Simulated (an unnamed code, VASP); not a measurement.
**One calculation of Tc, two programs**

File INCAR:

```
PREC = Accurate
ENCUT = 520
EDIFF = 1E-6
ISMEAR = -1
SIGMA = 0.08
LREAL = False
LASPH = True
NELM = 80
ALGO = Normal
ISIF = 2
LWAVE = False
LCHARG = False
GGA = CA
NBANDS = 20
```

KPOINTS

```
regular mesh
0
Gamma
  17 17 9
```

POSCAR

```
Tc
1.0
    2.7400001704      0.0000000000      0.0000000000
   -1.3700000852      2.3729097540      0.0000000000
    0.0000000000      0.0000000000      4.3980000000
Tc
2
Direct
    0.3333333333      0.6666666667      0.2500000000
    0.6666666667      0.3333333333      0.7500000000
```

Input for the unnamed code:

```yaml
crystal:
  lattice:
    - [2.7400001704, 0.0, 0.0]
    - [-1.3700000852, 2.372909754, 0.0]
    - [0.0, 0.0, 4.398]
  atoms:
    - { symbol: Tc, position: [0.3333333333, 0.6666666667, 0.25] }
    - { symbol: Tc, position: [0.6666666667, 0.3333333333, 0.75] }
kpoints:
  mp_grid: { grid: [17, 17, 9] }
  band_path:
    path:
      - [0.0, 0.0, 0.0]
      - [0.5, 0.0, 0.0]
      - [0.3333333333, 0.3333333333, 0.0]
      - [0.0, 0.0, 0.0]
      - [0.0, 0.0, 0.5]
      - [0.5, 0.0, 0.5]
      - [0.3333333333, 0.3333333333, 0.5]
      - [0.0, 0.0, 0.5]
      - [0.5, 0.0, 0.5]
    npoints: 14
scf:
  occupations: { method: fermi_dirac, width: 0.08 }
hamiltonian:
  xc: lda
  pseudopotentials: { kind: all_electron, lapw: { basis_error: 0.001 } }
output:
  forces: true
  stress: true
  eigenvalues: true
  populations: true
  dos: { projected: true, de: 0.2, e_range: [-14, 8] }
```

Alike in both runs: task single point; functional LDA; k mesh 17 × 17 × 9; occupations fermi-dirac, width 0.08 eV; no spin polarisation.

|  | VASP | unnamed code |
| --- | --- | --- |
| version | VASP 6.6.1 | unnamed code |
| potentials or method | VASP PAW LDA potentials, release 64 (Tc_pv), cutoff 520 eV | all-electron LAPW, scalar-relativistic |

```tsv
	VASP	unnamed code	unnamed code less VASP
pressure (GPa)	-11.6	-11.7	-0.05
traceless stress, the component that is largest in VASP (GPa)	-1.16	-1.13	+0.028
```

LDA's correlation is that of Perdew and Zunger in VASP and of Perdew and Wang (1992) in the unnamed code. The unnamed code ran all-electron here, and VASP with PAW potentials.

Cost of the runs:

- unnamed code: 50 s of wall time on 1 thread of an Intel Xeon Platinum 8375C (Ice Lake), started by `dft run input.yaml --threads 1 --pin off --max-ram 3072MiB --backend cpu --events-out ev --progress --plain --runs-dir out`.

Each run was timed once on a shared host, so it is rough. A run may also have computed things that aren't shown. The unnamed code was a development build. These times show the scale of the cost.
